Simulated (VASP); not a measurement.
Runs of VASP 6.6.1 on Sn. The structure is that of space group I4/mmm (No. 139), or close to it. The cells are those of the table. 

```tsv
task	level	cell	cutoff (eV)	smearing	gap on the mesh (eV)	pressure (GPa)	relaxed volume (Å³/atom)
relaxation of cell and atoms	r2SCAN+rVV10	relaxed from a = 3.406 Å, angles 119.1, 117.2, 93.3°, 1 atom	600	fermi-dirac 0.05 eV	none	0.0	26.97
relaxation of cell and atoms	PBEsol+D3(BJ)	relaxed from a = 3.406 Å, angles 119.1, 117.2, 93.3°, 1 atom	600	fermi-dirac 0.05 eV	none	0.0	(a)
relaxation of cell and atoms	r2SCAN+D4	relaxed from a = 3.406 Å, angles 119.1, 117.2, 93.3°, 1 atom	600	fermi-dirac 0.05 eV	none	0.0	26.98
single point	PBEsol+D3(BJ)	a = 3.669 Å, angles 119.1, 117.2, 93.3°, 1 atom	500	tetrahedron	none	-5.2	-
single point	PBE	a = 3.406 Å, angles 119.1, 117.2, 93.3°, 1 atom	520	gaussian 0.024 eV	none	-1.1	-
relaxation of cell and atoms	PBE+D3(BJ)	relaxed from a = 3.406 Å, angles 119.1, 117.2, 93.3°, 1 atom	600	fermi-dirac 0.05 eV	none	0.0	(b)
single point	PBE	a = 3.406 Å, angles 119.1, 117.2, 93.3°, 1 atom	520	gaussian 0.019 eV	none	-1.1	-
single point	PBE	a = 3.406 Å, angles 119.1, 117.2, 93.3°, 1 atom	520	gaussian 0.025 eV	none	-1.1	-
```

Alike in all rows: potentials or basis VASP PAW PBE potentials, release 64 (Sn_d); no spin polarisation; k mesh 11 × 11 × 11.

Problem. Fill in the values left out.

Solution. (a) 25.40; (b) 26.86.

Caveats: spin-orbit coupling is left out, which moves the levels of the heavy elements; the PAW data sets were made with another functional, which shifts forces and pressure a little (at least some runs); the cell stands under tension (at least some runs); tetrahedron occupations give inexact forces and stress in metals (at least some runs).

A k mesh can miss the band edges, and the runs leave out spin-orbit coupling on Sn.

A gap of «none» marks levels without a gap at the run's occupations.

Timing: 8 timed runs behind this needed 58 s to 27 min of wall time each (median 3.7 min), on one MPI rank of AMD EPYC 9R45 (Zen 5) or Intel Xeon Platinum 8259CL (Skylake/Cascade Lake). Of these: PBEsol+D3(BJ) single point, 58 s; PBE single point (3 runs), 62 to 92 s each; PBE+D3(BJ) cell relaxation, 5.8 min; PBEsol+D3(BJ) cell relaxation, 9.6 min; r2SCAN+D4 cell relaxation, 27 min. Launch command: `mpirun -np 1 vasp_std > vasp.out`. This isn't a like-for-like benchmark. The hosts were shared with other jobs, which can slow a run.
